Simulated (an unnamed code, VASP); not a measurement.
## P in VASP and in the unnamed code

The input INCAR:

```
  PREC = Accurate
  ENCUT = 520
  EDIFF = 1E-6
  ISMEAR = 0
  SIGMA = 0.05
  LREAL = False
  LASPH = True
  NELM = 150
  ALGO = Normal
  ISIF = 2
  LWAVE = False
  LCHARG = True
  ISPIN = 2
  MAGMOM = 3.2 3.2 3.2 3.2
  LORBIT = 11
  GGA = PS
  LELF = True
  LVHAR = True
  NBANDS = 22
```

The input KPOINTS:

```
regular mesh
0
Gamma
  4 4 4
```

The input POSCAR:

```
P
1.0
    9.3840000000      0.0000000000      0.0000000000
    0.0000000000      9.3840000000      0.0000000000
    0.0000000000      0.0000000000      7.4000000000
P
4
Direct
    0.5000000000      0.5000000000      0.0000000000
    0.0000000000      0.0000000000      0.0000000000
    0.0000000000      0.5000000000      0.6250000000
    0.5000000000      0.0000000000      0.3750000000
```

Input for the unnamed code:

```yaml
crystal:
  lattice:
    - [9.384, 0.0, 0.0]
    - [0.0, 9.384, 0.0]
    - [0.0, 0.0, 7.4]
  atoms:
    - { symbol: P, position: [0.5, 0.5, 0.0], spin: 3.2 }
    - { symbol: P, position: [0.0, 0.0, 0.0], spin: 3.2 }
    - { symbol: P, position: [0.0, 0.5, 0.625], spin: 3.2 }
    - { symbol: P, position: [0.5, 0.0, 0.375], spin: 3.2 }
basis:
  ecutwfc: 420
kpoints:
  mp_grid: { grid: [4, 4, 4] }
hamiltonian:
  xc: pbesol
scf:
  occupations: { method: gaussian, width: 0.05 }
output:
  forces: true
  stress: true
  eigenvalues: true
  populations: true
magnetization:
  spin_polarized: true
```

Change from the starting cell: strain +0.0200 x Voigt [1, 1, 0, 0, 0, 0], atoms carried along.

Alike in both runs: task single point; functional PBEsol; k mesh 4 × 4 × 4; occupations gaussian, width 0.05 eV; collinear spin.

|  | VASP | unnamed code |
| --- | --- | --- |
| version | VASP 6.6.1 | unnamed code |
| potentials or method | VASP PAW PBE potentials, release 64 (P) | scalar-relativistic, plane waves, PAW |
| plane-wave cutoff (eV) | 520 | 420 |
| valence electrons in the cell | 20 | 20 |

|  | VASP | unnamed code | unnamed code less VASP |
| --- | --- | --- | --- |
| gap on the k mesh at the Fermi level (eV) | 2.19 | 2.19 | 0.000 |
| least direct gap on the mesh (eV) | 2.19 | 2.19 | 0.000 |
| pressure (GPa) | 0.0 | 0.0 | 0.00 |
| net moment per atom (μB) | 3.00 | 3.00 | 0.000 |
| size of the moment on the site where the two differ most (μB) | 1.20 | 2.91 | +1.712 |

VASP's potentials were made for PBE, not for PBEsol. Site moments also hang on the region over which each program counts them.

Run times:

|  | VASP | unnamed code |
| --- | --- | --- |
| wall time | not given | 20 s |
| run on | 1 core | 1 thread |
| processor | Intel Xeon Platinum 8488C (Sapphire Rapids) | Intel Xeon 6975P-C (Granite Rapids) |
| launch command | `mpirun -np 1 vasp_std > vasp.out` | `dft run input.yaml --threads 1 --pin off --max-ram 2560MiB --backend cpu --events-out ev --progress --plain --runs-dir out` |

Each run was timed once on a host shared with other jobs, which can slow it. A time includes anything else that the run computed. The unnamed code was a development build.
